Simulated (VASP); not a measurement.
# La3GeI3 (I4_132) in VASP: single point with PBE

Aim: the single point of La3GeI3 with PBE.

All numbers are computed with VASP 6.6.1; they aren't measurements. Logs are shortened: lines on timing, memory, paths and dates and some standing lists are left out, and cuts for length are marked.

**1. The cell of the first run**

Symmetry: I4_132, No. 214, cubic system. Conventional cell: a = 12.604 Å, b = 12.604 Å, c = 12.604 Å, α = 90.00°, β = 90.00°, γ = 90.00°. Within 4.0 Å of La (site symmetry 2) lie 2 Ge at 2.99 Å and 4 I at 3.29 to 3.33 Å and 1 La at 3.98 Å. Within 3.9 Å of Ge (site symmetry 32) lie 6 La at 2.99 Å. I (site symmetry 2) has 4 La at 3.29 to 3.33 Å and 9 I at 4.10 to 4.64 Å and 3 Ge at 4.55 to 4.63 Å within 4.7 Å.

**2. Single point, PBE**

INCAR

```
SYSTEM = La3GeI3
PREC = Accurate ; ENCUT = 520
EDIFF = 1E-7 ; ISMEAR = -1
SIGMA = 0.05 ; LREAL = Auto
LASPH = .True. ; NELM = 100
ALGO = Normal ; ISIF = 2
LWAVE = .False. ; LCHARG = .False.
GGA = PE ; NBANDS = 156
KPAR = 4
```

KPOINTS

```
regular mesh
0
Gamma
  4 4 4
  0 0 0
```

POSCAR

```
La3GeI3
1.0
   -6.3018000000      6.3018000000      6.3018000000
    6.3018000000     -6.3018000000      6.3018000000
    6.3018000000      6.3018000000     -6.3018000000
La Ge I
12 4 12
Direct
    0.2633195864      0.7500000000      0.2366804136
    0.7500000000      0.0133195864      0.4866804136
    0.0133195864      0.0266391727      0.2633195864
    0.0266391727      0.2633195864      0.0133195864
    0.2366804136      0.4733608273      0.4866804136
    0.7500000000      0.2366804136      0.2633195864
    0.4866804136      0.7500000000      0.0133195864
    0.4733608273      0.4866804136      0.2366804136
    0.2366804136      0.2633195864      0.7500000000
    0.2633195864      0.0133195864      0.0266391727
    0.4866804136      0.2366804136      0.4733608273
    0.0133195864      0.4866804136      0.7500000000
    0.5000000000      0.0000000000      0.2500000000
    0.0000000000      0.2500000000      0.5000000000
    0.2500000000      0.2500000000      0.2500000000
    0.2500000000      0.5000000000      0.0000000000
    0.2500000000      0.9900299942      0.5099700058
    0.9900299942      0.9800599884      0.7400299942
    0.9800599884      0.7400299942      0.9900299942
    0.7400299942      0.2500000000      0.7599700058
    0.2500000000      0.7599700058      0.7400299942
    0.5099700058      0.2500000000      0.9900299942
    0.5199400116      0.5099700058      0.7599700058
    0.7599700058      0.5199400116      0.5099700058
    0.7400299942      0.9900299942      0.9800599884
    0.7599700058      0.7400299942      0.2500000000
    0.9900299942      0.5099700058      0.2500000000
    0.5099700058      0.7599700058      0.5199400116
```

Potentials or basis: VASP PAW PBE potentials, release 64 (La, Ge_d, I).

On the command line:

```sh
cat potpaw_PBE.64/La/POTCAR potpaw_PBE.64/Ge_d/POTCAR potpaw_PBE.64/I/POTCAR > POTCAR
mpirun -np 4 vasp_std > vasp.out
```

OUTCAR:

```text
SYSTEM = La3GeI3
   PREC = Accurate
   ENCUT = 520
   EDIFF = 1E-7
   ISMEAR = -1
   LREAL = Auto
   LASPH = .True.
   NELM = 100
   ISIF = 2
   GGA = PE

 ion  position               nearest neighbor table
   1  0.263  0.750  0.237-  13 2.99  16 2.99  19 3.29  28 3.29  27 3.33  17 3.33
   2  0.750  0.013  0.487-  13 2.99  14 2.99  20 3.29  26 3.29  18 3.33  28 3.33
   3  0.013  0.027  0.263-  15 2.99  14 2.99  17 3.29  25 3.29  26 3.33  19 3.33
   4  0.027  0.263  0.013-  16 2.99  15 2.99  27 3.29  18 3.29  20 3.33  25 3.33
   5  0.237  0.473  0.487-  14 2.99  15 2.99  27 3.29  23 3.29  21 3.33  28 3.33
   6  0.750  0.237  0.263-  13 2.99  14 2.99  24 3.29  25 3.29  22 3.33  27 3.33
[... 8 lines left out ...]
  15  0.250  0.250  0.250-   3 2.99   8 2.99   5 2.99   4 2.99  10 2.99  11 2.99
  16  0.250  0.500  0.000-   1 2.99   7 2.99   9 2.99  12 2.99   4 2.99   8 2.99
  17  0.250  0.990  0.510-   3 3.29  11 3.29   9 3.33   1 3.33
  18  0.990  0.980  0.740-   9 3.29   4 3.29  10 3.33   2 3.33
  19  0.980  0.740  0.990-   1 3.29  10 3.29   3 3.33  12 3.33
  20  0.740  0.250  0.760-   2 3.29  12 3.29  11 3.33   4 3.33
  21  0.250  0.760  0.740-   7 3.29  12 3.29  10 3.33   5 3.33
  22  0.510  0.250  0.990-   8 3.29  10 3.29   9 3.33   6 3.33
  23  0.520  0.510  0.760-   9 3.29   5 3.29  11 3.33   7 3.33
  24  0.760  0.520  0.510-   6 3.29  11 3.29   8 3.33  12 3.33
  25  0.740  0.990  0.980-   6 3.29   3 3.29   4 3.33   7 3.33
  26  0.760  0.740  0.250-   2 3.29   7 3.29   3 3.33   8 3.33
  27  0.990  0.510  0.250-   4 3.29   5 3.29   1 3.33   6 3.33
  28  0.510  0.760  0.520-   1 3.29   8 3.29   5 3.33   2 3.33

  LATTYP: Found a body centered cubic cell.
 ALAT       =    12.6036000000

  Lattice vectors:

 A1 = (  -6.3018000000,   6.3018000000,   6.3018000000)
 A2 = (   6.3018000000,  -6.3018000000,   6.3018000000)
 A3 = (   6.3018000000,   6.3018000000,  -6.3018000000)

Analysis of symmetry for initial positions (statically):
=====================================================================
 Subroutine PRICEL returns:
 Original cell was already a primitive cell.

 Routine SETGRP: Setting up the symmetry group for a
 body centered cubic supercell.

 Subroutine GETGRP returns: Found 24 space group operations
 (whereof  3 operations were pure point group operations)
 out of a pool of 48 trial point group operations.

The static configuration has the point symmetry C_3 .
 The point group associated with its full space group is O   .

Analysis of symmetry for dynamics (positions and initial velocities):
=====================================================================
 Subroutine PRICEL returns:
 Original cell was already a primitive cell.

 Routine SETGRP: Setting up the symmetry group for a
 body centered cubic supercell.

 Subroutine GETGRP returns: Found 24 space group operations
 (whereof  3 operations were pure point group operations)
 out of a pool of 48 trial point group operations.

The dynamic configuration has the point symmetry C_3 .
 The point group associated with its full space group is O   .

 Subroutine INISYM returns: Found 24 space group operations
 (whereof  3 operations are pure point group operations),
 and found     1 'primitive' translations

----------------------------------------------------------------------------------------

                                     Primitive cell

  volume of cell :    1001.0455

  direct lattice vectors                    reciprocal lattice vectors
    -6.301800000  6.301800000  6.301800000     0.000000000  0.079342410  0.079342410
     6.301800000 -6.301800000  6.301800000     0.079342410  0.000000000  0.079342410
     6.301800000  6.301800000 -6.301800000     0.079342410  0.079342410  0.000000000

  length of vectors
    10.915037779 10.915037779 10.915037779     0.112207112  0.112207112  0.112207112

  position of ions in fractional coordinates (direct lattice)
     0.263319586  0.750000000  0.236680414
     0.750000000  0.013319586  0.486680414
     0.013319586  0.026639173  0.263319586
     0.026639173  0.263319586  0.013319586
     0.236680414  0.473360827  0.486680414
     0.750000000  0.236680414  0.263319586
[... 20 lines left out ...]
     0.990029994  0.509970006  0.250000000
     0.509970006  0.759970006  0.519940012

  ion indices of the primitive-cell ions
   primitive index   ion index
                 1           1
                 2           2
                 3           3
                 4           4
                 5           5
                 6           6
[... 20 lines left out ...]
                27          27
                28          28

----------------------------------------------------------------------------------------

 KPOINTS: regular mesh

Automatic generation of k-mesh.
 Grid dimensions read from file:
 generate k-points for:    4    4    4

 Generating k-lattice:

  Cartesian coordinates                     Fractional coordinates (reciprocal lattice)
     0.000000000  0.019835603  0.019835603     0.250000000  0.000000000  0.000000000
     0.019835603  0.000000000  0.019835603     0.000000000  0.250000000  0.000000000
     0.019835603  0.019835603  0.000000000     0.000000000  0.000000000  0.250000000

  Length of vectors
     0.028051778  0.028051778  0.028051778

  Shift w.r.t. Gamma in fractional coordinates (k-lattice)
     0.000000000  0.000000000  0.000000000

 Subroutine IBZKPT returns following result:
 ===========================================

 Found      8 irreducible k-points:

 Following reciprocal coordinates:
            Coordinates               Weight
  0.000000  0.000000  0.000000      1.000000
  0.250000  0.000000  0.000000     12.000000
  0.500000  0.000000  0.000000      6.000000
  0.250000  0.250000  0.000000     24.000000
  0.250000  0.250000  0.250000      2.000000
 -0.250000  0.250000  0.250000      6.000000
  0.500000  0.500000  0.250000     12.000000
  0.500000  0.500000  0.500000      1.000000
   k-points           NKPTS =      8   k-points in BZ     NKDIM =      8   number of bands    NBANDS=    156
   number of dos      NEDOS =    301   number of ions     NIONS =     28
   total plane-waves  NPLWV = 592704
   dimension x,y,z NGX =    84 NGY =   84 NGZ =   84
   dimension x,y,z NGXF=   168 NGYF=  168 NGZF=  168
   ions per type =              12   4  12
   NGX,Y,Z   is equivalent  to a cutoff of  12.79, 12.79, 12.79 a.u.
   NGXF,Y,Z  is equivalent  to a cutoff of  25.59, 25.59, 25.59 a.u.
 SYSTEM =  La3GeI3
   PREC   = accura    normal or accurate (medium, high low for compatibility)
   ISTART =      0    job   : 0-new  1-cont  2-samecut
   ICHARG =      2    charge: 1-file 2-atom 10-const
   ISPIN  =      1    spin polarized calculation?
   LNONCOLLINEAR =      F non collinear calculations
   LSORBIT =      F    spin-orbit coupling
   LASPH  =      T    aspherical Exc in radial PAW
   ENCUT  =  520.0 eV  38.22 Ry    6.18 a.u.  20.29 20.29 20.29*2*pi/ulx,y,z
   NELM   =    100;   NELMIN=  2; NELMDL= -5     # of ELM steps
   EDIFF  = 0.1E-06   stopping-criterion for ELM
   LREAL  =      T    real-space projection
   EDIFFG = 0.1E-05   stopping-criterion for IOM
   NSW    =      0    number of steps for IOM
   IBRION =     -1    ionic relax: 0-MD 1-quasi-New 2-CG
   NFREE  =      0    steps in history (QN), initial steepest desc. (CG)
   ISIF   =      2    stress and relaxation
   ISYM   =      2    0-nonsym 1-usesym 2-fastsym
   POTIM  = 0.5000    time-step for ionic-motion
   TEBEG  =    0.0;   TEEND  =   0.0 temperature during run
   PSTRESS=    0.0 pullay stress
   NELECT =     272.0000    total number of electrons
   NUPDOWN=      -1.0000    fix difference up-down
   EMIN   =  10.00;   EMAX   =-10.00  energy-range for DOS
   EFERMI =   0.00;   METHOD = LEGACY
   ISMEAR =    -1;   SIGMA  =   0.05  broadening in eV -4-tet -1-fermi 0-gaus
   EFERMI_NEDOS =   21; number of points for ismear=-14 and -15
   IALGO  =     38    algorithm
   IMIX   =      4    mixing-type and parameters
     AMIX     =   0.40;   BMIX     =  1.00
     AMIX_MAG =   1.60;   BMIX_MAG =  1.00
  volume/ion in A,a.u.               =      35.75       241.26
  Fermi-wavevector in a.u.,A,eV,Ry     =   1.060343  2.003758 15.297412  1.124328
  Thomas-Fermi vector in A             =   2.195721
   LORBIT       =      0    0 simple, 1 ext, 2 COOP (PROOUT), +10 PAW based schemes
   GGA     = PE    functional components
   LHFCALC =     F    Hartree Fock is set to
   AEXX    =    0.0000 exact exchange contribution
   IVDW    =     0    specifies the selected vdW correction
   LEPSILON=     F    determine dielectric tensor
   LRPA    =     F    only Hartree local field effects (RPA)
 non-spin polarized calculation
  energy-cutoff  :      520.00
  volume of cell :     1001.05
 maximum number of plane-waves:     27224
 NGX is ok and might be reduce to    84

 number of electron     271.9999949 magnetization

 Free energy of the ion-electron system (eV)
  ---------------------------------------------------
  ext. energy  EPLUGINS =         0.00000000
  ---------------------------------------------------
  free energy    TOTEN  =      -131.61375797 eV

  energy without entropy =     -131.51988899  energy(sigma->0) =     -131.56682348

 E-fermi :   6.8018     XC(G=0):  -8.9818

 val. band max:        6.7998925882   @ k =  -0.2500   0.2500   0.2500
 cond. band min:       6.9353922206   @ k =   0.2500   0.2500   0.0000
 fundamental gap:      0.1354996323
 Fermi energy:         6.8017893691

 k-point     1 :       0.0000    0.0000    0.0000
  band No.  band energies     occupation
      1     -26.5157      2.00000
      2     -26.4922      2.00000
      3     -26.4922      2.00000
      4     -26.4922      2.00000
      5     -26.4853      2.00000
      6     -26.4853      2.00000
[... 140 lines left out ...]
    147       7.8553      0.00000
    148       7.9093      0.00000

 k-point     2 :       0.2500    0.0000    0.0000
  band No.  band energies     occupation
      1     -26.5138      2.00000
      2     -26.4985      2.00000
      3     -26.4928      2.00000
      4     -26.4886      2.00000
      5     -26.4858      2.00000
      6     -26.4851      2.00000
[... 1046 lines left out ...]
    147       7.7601      0.00000
    148       7.9105      0.00000
 [bands above 148 left out]

------------------------ aborting loop because EDIFF is reached ----------------------------------------

  FORCE on cell =-STRESS in cart. coord.  units (eV):
  Direction    XX          YY          ZZ          XY          YZ          ZX
  --------------------------------------------------------------------------------------
  -------------------------------------------------------------------------------------
  Total        7.4010320      7.4010320      7.4010320      0.0000000     -0.0000000      0.0000000
  in kB       11.8453808     11.8453808     11.8453808      0.0000000     -0.0000000      0.0000000
  external PRESSURE =      11.8453808 kB  Pullay stress =       0.0000000 kB

 VOLUME and BASIS-vectors are now :
 -----------------------------------------------------------------------------
  energy-cutoff  :      520.00
  volume of cell :     1001.05
      direct lattice vectors                 reciprocal lattice vectors
    -6.301800000  6.301800000  6.301800000     0.000000000  0.079342410  0.079342410
     6.301800000 -6.301800000  6.301800000     0.079342410  0.000000000  0.079342410
     6.301800000  6.301800000 -6.301800000     0.079342410  0.079342410  0.000000000

 POSITION                                       TOTAL-FORCE (eV/Angst)
 -----------------------------------------------------------------------------------
      4.55848     -1.57545      4.89422        -0.003040     -0.000000      0.003040
     -1.57545      7.70938      1.74332        -0.000000     -0.003040      0.003040
      1.74332      1.57545     -1.40758         0.003040      0.000000      0.003040
      1.57545     -1.40758      1.74332         0.000000      0.003040      0.003040
      4.55848      1.57545      1.40758        -0.003040     -0.000000     -0.003040
     -1.57545      4.89422      4.55848        -0.000000      0.003040     -0.003040
[... 20 lines left out ...]
     -1.44979      4.60069      7.87725        -0.001002      0.001002      0.000000
      4.85201      1.70111      4.72635        -0.001002     -0.001002      0.000000
 -----------------------------------------------------------------------------------
    total drift:                                0.000000     -0.000000      0.000000

  FREE ENERGIE OF THE ION-ELECTRON SYSTEM (eV)
  ---------------------------------------------------
  free  energy   TOTEN  =      -131.6137579721 eV

  energy  without entropy=     -131.5198889851  energy(sigma->0) =     -131.56682348
```

Wall time 32 min (4 MPI ranks of Intel Xeon Platinum 8259CL at 2.50GHz (Skylake/Cascade Lake), shared host); peak memory 1.6 GiB.

What came out:

| Property | Result |
| --- | --- |
| Free energy | -131.6138 eV |
| Pressure | 1.2 GPa |
| Largest force | 0.004 eV/Å |
| Band gap on the k mesh | zero (bands 136 and 137 overlap by 0.75 eV) |

Forces on the atoms (eV/Å):
```
La  -0.003  0.000  0.003
La   0.000 -0.003  0.003
La   0.003  0.000  0.003
La   0.000  0.003  0.003
La  -0.003  0.000 -0.003
La   0.000  0.003 -0.003
La   0.003  0.000 -0.003
La   0.000 -0.003 -0.003
La   0.003 -0.003  0.000
La   0.003  0.003  0.000
La  -0.003 -0.003  0.000
La  -0.003  0.003  0.000
Ge   0.000  0.000  0.000
Ge   0.000  0.000  0.000
Ge   0.000  0.000  0.000
Ge   0.000  0.000  0.000
I    0.000 -0.001  0.001
I    0.001  0.000  0.001
I    0.000  0.001  0.001
I   -0.001  0.000  0.001
I    0.000  0.001 -0.001
I    0.001  0.000 -0.001
I    0.000 -0.001 -0.001
I   -0.001  0.000 -0.001
I    0.001  0.001  0.000
I    0.001 -0.001  0.000
I   -0.001  0.001  0.000
I   -0.001 -0.001  0.000
```

Caveat: spin-orbit coupling is left out, which moves the levels of the heavy elements.

The gap in the log of VASP goes by the Fermi energy; the results here count the filled bands.